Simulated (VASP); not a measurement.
Here is a VASP 6.6.1 calculation.

Contents of INCAR:

```
SYSTEM = ZrH3
ALGO = Normal
EDIFF = 1E-6
ENCUT = 520
GGA = PS
ISIF = 2
ISMEAR = -1
IVDW = 12
LASPH = .TRUE.
LCHARG = .FALSE.
LREAL = .FALSE.
LWAVE = .FALSE.
NBANDS = 16
NELM = 80
PREC = Accurate
SIGMA = 0.15
```

KPOINTS

```
k-points
0
G
  9 9 9
  0 0 0
```

Contents of POSCAR:

```
ZrH3
1.0
    3.1260380000      0.0000000000      0.0000000000
    0.0000000000      3.1260380000      0.0000000000
    0.0000000000      0.0000000000      3.1260380000
Zr H
1 3
Direct
    0.0000000000      0.0000000000      0.0000000000
    0.0000000000      0.5079973436      0.5000000000
    0.5000000000      0.0000000000      0.5000000000
    0.5000000000      0.5000000000      0.0000000000
```

Potentials or basis: VASP PAW PBE potentials, release 64 (Zr_sv, H).

Launch:

```console
$ cat potpaw_PBE.64/Zr_sv/POTCAR potpaw_PBE.64/H/POTCAR > POTCAR
$ mpirun -np 1 vasp_std > vasp.out
```

Q: Estimate the largest force.

A: 0.066 eV/Å.

Q: What does it give for the pressure?

A: -8.5 GPa.

Q: Estimate the dispersion energy per atom.

A: -0.188 eV.

Forces in eV/Å, atoms in the order of the input:
```
Zr   0.000  0.045  0.000
H    0.000 -0.066  0.000
H    0.000  0.014  0.000
H    0.000  0.006  0.000
```

Caveat: the PAW data sets were made with another functional, which shifts forces and pressure a little; pairwise dispersion overbinds metals, which lowers pressure and volume.

Time and hardware: the PBEsol+D3(BJ) single point behind this (4 atoms in its input) took 20 s of wall time on one MPI rank of Intel Xeon Platinum 8488C (Sapphire Rapids). The host was shared, so the time is rough.
